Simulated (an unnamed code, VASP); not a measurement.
## One calculation of Ta2N, two programs

Contents of INCAR:

```
  PREC = Accurate
  ENCUT = 520
  EDIFF = 1E-7
  ISMEAR = 0
  SIGMA = 0.1
  LREAL = False
  LASPH = True
  NELM = 80
  ALGO = Normal
  ISIF = 2
  LWAVE = False
  LCHARG = True
  LELF = True
  LVHAR = True
  NBANDS = 20
```

KPOINTS

```
Automatic mesh
0
Gamma
  6 6 4
```

File POSCAR:

```
Ta2N
1.0
    3.1128615100      0.0000000000      0.0000000000
   -1.5564307500      2.6958171400      0.0000000000
    0.0000000000      0.0000000000      4.8698410000
Ta N
2 1
Direct
    0.6666666700      0.3333333300      0.7452890000
    0.3333333300      0.6666666700      0.2547110000
    0.0000000000      0.0000000000      0.0000000000
```

Input for the unnamed code:

```yaml
crystal:
  lattice:
    - [3.11286151, 0.0, 0.0]
    - [-1.55643075, 2.69581714, 0.0]
    - [0.0, 0.0, 4.869841]
  atoms:
    - { symbol: Ta, position: [0.66666667, 0.33333333, 0.745289] }
    - { symbol: Ta, position: [0.33333333, 0.66666667, 0.254711] }
    - { symbol: "N", position: [0.0, 0.0, 0.0] }
basis:
  ecutwfc: 420
kpoints:
  mp_grid: { grid: [6, 6, 4] }
hamiltonian:
  xc: lda
  pseudopotentials: { kind: paw, paw: { folder: soft_1 } }
scf:
  occupations: { method: gaussian, width: 0.1 }
output:
  forces: true
  stress: true
  eigenvalues: true
```

Alike in both runs: task single point; functional LDA; k mesh 6 × 6 × 4; occupations gaussian, width 0.1 eV; no spin polarisation.

|  | VASP | unnamed code |
| --- | --- | --- |
| version | VASP 6.6.1 | unnamed code |
| potentials or method | VASP PAW LDA potentials, release 64 (Ta_pv, N) | scalar-relativistic, plane waves, PAW |
| plane-wave cutoff (eV) | 520 | 420 |
| valence electrons in the cell | 27 | 31 |

The unnamed code gave:

```
gap on the k mesh at the Fermi level (eV)                     : none
pressure (GPa)                                                : -14.4
traceless stress, the component that is largest in VASP (GPa) : -0.24
rms of the force components (eV/Å)                            : 0.326
```

Estimate VASP's values.

gap on the k mesh at the Fermi level (eV): none; pressure (GPa): -13.1; traceless stress, the component that is largest in VASP (GPa): -0.34; rms of the force components (eV/Å): 0.310.

The unnamed code warns that its potentials were made for another functional, while VASP's fit it. LDA's correlation is that of Perdew and Zunger in VASP and of Perdew and Wang (1992) in the unnamed code. Atom by atom the forces differ by 0.017 eV/Å (rms over components). A gap of «none» marks a metal or a gap that the smearing closes. VASP's potentials hold 27 valence electrons a cell and the unnamed code's 31, so a difference there can come from the potentials and not from the codes.

The k mesh is coarse, so the values compare programs but aren't converged. Spin-orbit coupling is off throughout.

Time and hardware:

- unnamed code: 0.52 s of wall time on 4 threads of an Arm Neoverse V1, started by `dft run input.yaml --threads 4 --pin off --max-ram 10240MiB --backend cpu --events-out ev --progress --plain --runs-dir out`.

Each run was timed once on a shared host, so it is rough. A run may also have computed things that aren't shown. The unnamed code was a development build.
